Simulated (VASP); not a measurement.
# RaB (P-6m2) in VASP: a series of runs

RaB is run at these levels: PBE; tasks: relaxation of shape and atoms at fixed volume.

Program: VASP 6.6.1. These are calculated values, not measurements. Logs are shortened: lines on timing, memory, paths and dates and some standing lists are left out, and cuts for length are marked.

**1. The cell of the first run**

Symmetry: P-6m2, No. 187, hexagonal system. Conventional cell: a = 4.558 Å, b = 4.558 Å, c = 4.190 Å, α = 90.00°, β = 90.00°, γ = 120.00°. Within 4.6 Å of Ra (site symmetry -6m2) lie 6 B at 3.36 Å and 8 Ra at 4.19 to 4.56 Å. B (site symmetry -6m2) has 6 Ra at 3.36 Å and 8 B at 4.19 to 4.56 Å within 4.6 Å.

**2. Relaxation of shape and atoms at fixed volume, PBE (37.70 Å³/atom)**

Input file INCAR:

```
SYSTEM = RaB
PREC = Accurate
ENCUT = 500
EDIFF = 1E-7
ISMEAR = 0
SIGMA = 0.05
LREAL = .FALSE.
LASPH = .TRUE.
NELM = 120
ALGO = Normal
ISIF = 4
LWAVE = .FALSE.
LCHARG = .FALSE.
GGA = PE
IBRION = 2
NSW = 60
EDIFFG = -0.01
GGA_COMPAT = .FALSE.
NELMIN = 4
```

Input file KPOINTS:

```
regular mesh
0
G
  6 6 4
  0 0 0
```

Input file POSCAR:

```
RaB
1.0
    4.5583831790      0.0000000000      0.0000000000
   -2.2791915895      3.9476756332      0.0000000000
    0.0000000000      0.0000000000      4.1900476555
Ra B
1 1
Direct
    0.0000000000      0.0000000000      0.0000000000
    0.6666666667      0.3333333333      0.5000000000
```

Potentials or basis: VASP PAW PBE potentials, release 64 (Ra_sv, B).

Started as:

```
> cat potpaw_PBE.64/Ra_sv/POTCAR potpaw_PBE.64/B/POTCAR > POTCAR
> mpirun -np 1 vasp_std > vasp.out
```

OUTCAR:

```text
SYSTEM = RaB
   PREC = Accurate
   ENCUT = 500
   EDIFF = 1E-7
   ISMEAR = 0
   LREAL = .FALSE.
   LASPH = .TRUE.
   NELM = 120
   ISIF = 4
   GGA = PE
   IBRION = 2
   NSW = 60
   EDIFFG = -0.01
   NELMIN = 4

 ion  position               nearest neighbor table
   1  0.000  0.000  0.000-
   2  0.667  0.333  0.500-

  LATTYP: Found a hexagonal cell.
 ALAT       =     4.5583831790
 C/A-ratio  =     0.9191960156

  Lattice vectors:

 A1 = (   4.5583831790,   0.0000000000,   0.0000000000)
 A2 = (  -2.2791915895,   3.9476756332,   0.0000000000)
 A3 = (   0.0000000000,   0.0000000000,   4.1900476555)

Analysis of symmetry for initial positions (statically):
=====================================================================
 Subroutine PRICEL returns:
 Original cell was already a primitive cell.

 Routine SETGRP: Setting up the symmetry group for a
 hexagonal supercell.

 Subroutine GETGRP returns: Found 12 space group operations
 (whereof 12 operations were pure point group operations)
 out of a pool of 24 trial point group operations.

The static configuration has the point symmetry D_3h.

Analysis of symmetry for dynamics (positions and initial velocities):
=====================================================================
 Subroutine PRICEL returns:
 Original cell was already a primitive cell.

 Routine SETGRP: Setting up the symmetry group for a
 hexagonal supercell.

 Subroutine GETGRP returns: Found 12 space group operations
 (whereof 12 operations were pure point group operations)
 out of a pool of 24 trial point group operations.

The dynamic configuration has the point symmetry D_3h.

 Subroutine INISYM returns: Found 12 space group operations
 (whereof 12 operations are pure point group operations),
 and found     1 'primitive' translations

----------------------------------------------------------------------------------------

                                     Primitive cell

  volume of cell :      75.4000

  direct lattice vectors                    reciprocal lattice vectors
     4.558383179  0.000000000  0.000000000     0.219376029  0.126656809  0.000000000
    -2.279191589  3.947675633  0.000000000     0.000000000  0.253313619  0.000000000
     0.000000000  0.000000000  4.190047655     0.000000000  0.000000000  0.238660770
[... 64 lines left out ...]
   total plane-waves  NPLWV =  41472
   dimension x,y,z NGX =    36 NGY =   36 NGZ =   32
   dimension x,y,z NGXF=    72 NGYF=   72 NGZF=   64
   ions per type =               1   1
   NGX,Y,Z   is equivalent  to a cutoff of  13.13, 13.13, 12.70 a.u.
   NGXF,Y,Z  is equivalent  to a cutoff of  26.26, 26.26, 25.39 a.u.
 SYSTEM =  RaB
   PREC   = accura    normal or accurate (medium, high low for compatibility)
   ISTART =      0    job   : 0-new  1-cont  2-samecut
   ICHARG =      2    charge: 1-file 2-atom 10-const
   ISPIN  =      1    spin polarized calculation?
   LNONCOLLINEAR =      F non collinear calculations
   LSORBIT =      F    spin-orbit coupling
   LASPH  =      T    aspherical Exc in radial PAW
   ENCUT  =  500.0 eV  36.75 Ry    6.06 a.u.   8.31  8.31  7.64*2*pi/ulx,y,z
   NELM   =    120;   NELMIN=  4; NELMDL= -5     # of ELM steps
   EDIFF  = 0.1E-06   stopping-criterion for ELM
   LREAL  =      F    real-space projection
   EDIFFG = -.1E-01   stopping-criterion for IOM
   NSW    =     60    number of steps for IOM
   IBRION =      2    ionic relax: 0-MD 1-quasi-New 2-CG
   NFREE  =      1    steps in history (QN), initial steepest desc. (CG)
   ISIF   =      4    stress and relaxation
   ISYM   =      2    0-nonsym 1-usesym 2-fastsym
   POTIM  = 0.5000    time-step for ionic-motion
   TEBEG  =    0.0;   TEEND  =   0.0 temperature during run
   PSTRESS=    0.0 pullay stress
   NELECT =      13.0000    total number of electrons
   NUPDOWN=      -1.0000    fix difference up-down
   EMIN   =  10.00;   EMAX   =-10.00  energy-range for DOS
[... 5 lines left out ...]
     AMIX     =   0.40;   BMIX     =  1.00
     AMIX_MAG =   1.60;   BMIX_MAG =  1.00
  volume/ion in A,a.u.               =      37.70       254.41
  Fermi-wavevector in a.u.,A,eV,Ry     =   0.911169  1.721859 11.295947  0.830229
  Thomas-Fermi vector in A             =   2.035417
   LORBIT       =      0    0 simple, 1 ext, 2 COOP (PROOUT), +10 PAW based schemes
   GGA     = PE    functional components
   LHFCALC =     F    Hartree Fock is set to
   AEXX    =    0.0000 exact exchange contribution
   IVDW    =     0    specifies the selected vdW correction
   LEPSILON=     F    determine dielectric tensor
   LRPA    =     F    only Hartree local field effects (RPA)
 conjugate gradient relaxation of ions
 non-spin polarized calculation
 Gauss-broadening in eV      SIGMA  =   0.05
  energy-cutoff  :      500.00
  volume of cell :       75.40
 maximum number of plane-waves:      1934
 NGX is ok and might be reduce to    36
   NGX = 17   NGY = 17   NGZ = 15

--------------------------------------- Ionic step        1  -------------------------------------------

 number of electron      13.0000000 magnetization

 Free energy of the ion-electron system (eV)
  ---------------------------------------------------
  ext. energy  EPLUGINS =         0.00000000
  ---------------------------------------------------
  free energy    TOTEN  =        -5.23104511 eV

  energy without entropy =       -5.22847880  energy(sigma->0) =       -5.22976195

------------------------ aborting loop because EDIFF is reached ----------------------------------------

  FORCE on cell =-STRESS in cart. coord.  units (eV):
  Direction    XX          YY          ZZ          XY          YZ          ZX
  --------------------------------------------------------------------------------------
  -------------------------------------------------------------------------------------
  Total       -1.4069843     -1.4069843     -1.6235562      0.0000000     -0.0000000     -0.0000000
  in kB      -29.8970668    -29.8970668    -34.4990115      0.0000000     -0.0000000     -0.0000000
  external PRESSURE =     -31.4310484 kB  Pullay stress =       0.0000000 kB
[... 59 lines left out ...]
--------------------------------------- Ionic step        3  -------------------------------------------

 number of electron      12.9999999 magnetization

 Free energy of the ion-electron system (eV)
  ---------------------------------------------------
  ext. energy  EPLUGINS =         0.00000000
  ---------------------------------------------------
  free energy    TOTEN  =        -5.23206253 eV

  energy without entropy =       -5.22903603  energy(sigma->0) =       -5.23054928

 E-fermi :   2.3275     XC(G=0):  -8.1563

 val. band max:        2.2835595447   @ k =   0.3333   0.3333   0.0000
 cond. band min:       2.3301617678   @ k =   0.3333  -0.0000   0.5000
 fundamental gap:      0.0466022231
 Fermi energy:         2.3275002275

 k-point     1 :       0.0000    0.0000    0.0000
  band No.  band energies     occupation
      1     -27.5394      2.00000
      2      -9.1001      2.00000
      3      -9.1001      2.00000
      4      -8.9919      2.00000
      5      -3.7514      2.00000
      6       2.6468      0.00000
      7       2.6468      0.00000
      8       3.5905      0.00000
      9       3.7156      0.00000
     10       4.6675      0.00000
[... 287 lines left out ...]
  FREE ENERGIE OF THE ION-ELECTRON SYSTEM (eV)
  ---------------------------------------------------
  free  energy   TOTEN  =        -5.2320625342 eV

  energy  without entropy=       -5.2290360267  energy(sigma->0) =       -5.23054928

 reached required accuracy - stopping structural energy minimisation
```

OSZICAR:

```text
N       E                     dE             d eps       ncg     rms          rms(c)
DAV:   1     0.861153110339E+02    0.86115E+02   -0.47166E+03   420   0.991E+02
DAV:   2     0.139790495417E+01   -0.84717E+02   -0.83141E+02   606   0.213E+02
DAV:   3    -0.526450999172E+01   -0.66624E+01   -0.65871E+01   528   0.627E+01
[... 23 lines left out ...]
DAV:   3    -0.523206915748E+01    0.72242E-03   -0.20128E-03   490   0.340E-01    0.435E-02
DAV:   4    -0.523206337170E+01    0.57858E-05   -0.77281E-05   500   0.610E-02    0.408E-02
DAV:   5    -0.523206260934E+01    0.76235E-06   -0.70737E-06   622   0.221E-02    0.174E-02
DAV:   6    -0.523206249835E+01    0.11099E-06   -0.15375E-06   532   0.889E-03    0.820E-03
DAV:   7    -0.523206253421E+01   -0.35867E-07   -0.10409E-07   264   0.273E-03
   3 F= -.52320625E+01 E0= -.52305493E+01  d E =-.101743E-02
```

Run time: 61 s. Hardware: 1 thread of Intel Xeon 8259CL, shared host; peak memory 0.21 GiB.

Results:

| Quantity | Value |
| --- | --- |
| Free energy | -5.2321 eV |
| Energy gained by relaxing | 0.5 meV/atom |
| Ionic steps | 3 |
| Pressure after relaxing | -3.2 GPa |
| Band gap on the k mesh | zero (an odd number of electrons rules out a gap without spin polarisation) |

The path:
| step | energy change (eV) | largest force (eV/Å) | pressure (GPa) | volume (Å³) |
| --- | --- | --- | --- | --- |
| 1 | 0.0000 | 0.0000 | -3.14 | 75.40 |
| 2 | -0.0006 | 0.0000 | -3.15 | 75.40 |
| 3 | -0.0010 | 0.0000 | -3.17 | 75.40 |

Final structure:
```yaml
crystal:
  lattice:
    - [4.57964, 0.00000, 0.00000]
    - [-2.28982, 3.96608, 0.00000]
    - [0.00000, 0.00000, 4.15124]
  atoms:
    - { symbol: Ra, position: [0.00000, 0.00000, 0.00000] }
    - { symbol: B, position: [0.66667, 0.33333, 0.50000] }
```

Levels at points of the mesh, in eV from the Fermi level:
```tsv
k point	band 4	band 5	band 6	band 7	band 8	band 9
(0.00, 0.00, 0.00)	-11.32	-6.08	0.32	0.32	1.26	1.39
(0.50, 0.00, 0.00)	-11.25	-4.99	-1.37	0.65	0.87	1.45
(0.00, 0.00, 0.50)	-11.34	-4.60	-1.90	0.59	0.59	3.42
(0.50, 0.00, 0.50)	-11.45	-5.16	-0.68	-0.20	-0.13	2.79
```

Caveat: the k points lie up to 0.38 Å⁻¹ apart in the final cell, too coarse for converged energies and pressures of a metal; spin-orbit coupling is left out, which moves the levels of the heavy elements; an odd number of electrons without spin polarisation forces a metal; a magnetic or distorted state may lie lower.

**3. Relaxation of shape and atoms at fixed volume, PBE**

This run uses another cell than the first one, of 38.57 Å³/atom.

Input file INCAR:

```
PREC = Accurate ; ENCUT = 500
EDIFF = 1E-7 ; ISMEAR = 0
SIGMA = 0.05 ; LREAL = F
LASPH = T ; NELM = 120
ALGO = Normal ; ISIF = 4
LWAVE = F ; LCHARG = F
GGA = PE ; IBRION = 2
NSW = 60 ; EDIFFG = -0.04
GGA_COMPAT = F ; NELMIN = 4
```

Input file KPOINTS:

```
regular mesh
0
Gamma
  6 6 4
```

Input file POSCAR:

```
RaB
1.0
    4.5024709496      0.0000000000      0.0000000000
   -2.2512354748      3.8992542221      0.0000000000
    0.0000000000      0.0000000000      4.3941885757
Ra B
1 1
Direct
    0.0000000000      0.0000000000      0.0000000000
    0.6666666667      0.3333333333      0.5000000000
```

Potentials or basis: VASP PAW PBE potentials, release 64 (Ra_sv, B).

Started as:

```
> cat potpaw_PBE.64/Ra_sv/POTCAR potpaw_PBE.64/B/POTCAR > POTCAR
> mpirun -np 1 vasp_std > vasp.out
```

It took 79 s on 1 thread of Intel Xeon 8259CL, shared host; peak memory 0.21 GiB.

Results (log left out):

```
Free energy               : -5.1964 eV
Energy gained by relaxing : 14.5 meV/atom
Ionic steps               : 3
Pressure after relaxing   : -3.4 GPa
Band gap on the k mesh    : zero (an odd number of electrons rules out a gap without spin polarisation)
```

Stress tensor (GPa, compression positive):
```
-3.44  0.00  0.00
 0.00 -3.44  0.00
 0.00  0.00 -3.36
```

The path:
```csv
step,energy change (eV),largest force (eV/Å),pressure (GPa),volume (Å³)
1,0.0000,0.0000,-3.34,77.15
2,-0.0183,0.0000,-3.38,77.15
3,-0.0289,0.0000,-3.42,77.15
```

Final structure:
```
Ra B
1.0
     4.61705    0.00000    0.00000
    -2.30853    3.99849    0.00000
     0.00000    0.00000    4.17879
Ra B
1 1
Direct
  0.00000 0.00000 0.00000
  0.66667 0.33333 0.50000
```

Levels at points of the mesh, in eV from the Fermi level:
```tsv
k point	band 2	band 3	band 4	band 5	band 6	band 7	band 8	band 9	band 10
(0.00, 0.00, 0.00)	-11.49	-11.49	-11.38	-6.04	0.32	0.32	1.27	1.36	2.25
(0.50, 0.00, 0.00)	-12.02	-11.60	-11.31	-5.01	-1.36	0.66	0.84	1.44	4.75
(0.00, 0.00, 0.50)	-12.20	-11.40	-11.40	-4.64	-1.88	0.59	0.59	3.38	3.38
(0.50, 0.00, 0.50)	-12.04	-11.85	-11.50	-5.14	-0.67	-0.21	-0.11	2.72	4.50
```

Caveat: spin-orbit coupling is left out, which moves the levels of the heavy elements; an odd number of electrons without spin polarisation forces a metal; a magnetic or distorted state may lie lower.

The gap in the log of VASP goes by the Fermi energy; the results here count the filled bands.